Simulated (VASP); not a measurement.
Set up this calculation in VASP 6.6.1, as the native input.

```yaml
Task: single point
Functional: PBEsol
Dispersion: D3(BJ)
Potentials_or_basis: VASP PAW PBE potentials, release 64 (Sc_sv)
Cutoff: 400 eV
k_mesh: 12 × 12 × 1
Occupations: methfessel-paxton, width 0.1 eV
Spin: no spin polarisation
Dipole_correction: yes
Further_INCAR_settings: ALGO = Normal; EDIFF = 1e-06; NBANDS = 24; NELMDL = -8
```

The structure of Sc lies in POSCAR:

```
Sc
1.0
    3.1756135224      0.0000000000      0.0000000000
   -1.5878067612      2.7501619830      0.0000000000
    0.0000000000      0.0000000000     25.1076862197
Sc
3
Direct
    0.3333333333      0.6666666667      0.2787990872
    0.6666666667      0.3333333333      0.3779313472
    0.3333333333      0.6666666667      0.4818843645
```

One way to write it, as run:

INCAR

```
ALGO = Normal
DIPOL = 0.5 0.5 0.380
EDIFF = 1E-6
ENCUT = 400
GGA = PS
GGA_COMPAT = F
IDIPOL = 3
ISIF = 2
ISMEAR = 1
IVDW = 12
LASPH = T
LCHARG = T
LDIPOL = T
LELF = T
LREAL = F
LVACPOTAV = T
LVHAR = T
LWAVE = F
NBANDS = 24
NELM = 120
NELMDL = -8
PREC = Accurate
SIGMA = 0.1
```

KPOINTS

```
k-points
0
Gamma
  12 12 1
```

Potentials or basis: VASP PAW PBE potentials, release 64 (Sc_sv).

Launch:

```console
$ cat potpaw_PBE.64/Sc_sv/POTCAR > POTCAR
$ mpirun -np 1 vasp_std > vasp.out
```

Results of the run:

The largest force is 0.239 eV/Å. The band gap on the k mesh is zero (an odd number of electrons rules out a gap without spin polarisation) and the dispersion energy per atom is -0.281 eV.

Caveat: the PAW data sets were made with another functional, which shifts forces and pressure a little.

Run time: 3.8 min on 1 thread of Intel Xeon 8481C, with other jobs on the host, peak memory 0.29 GiB.
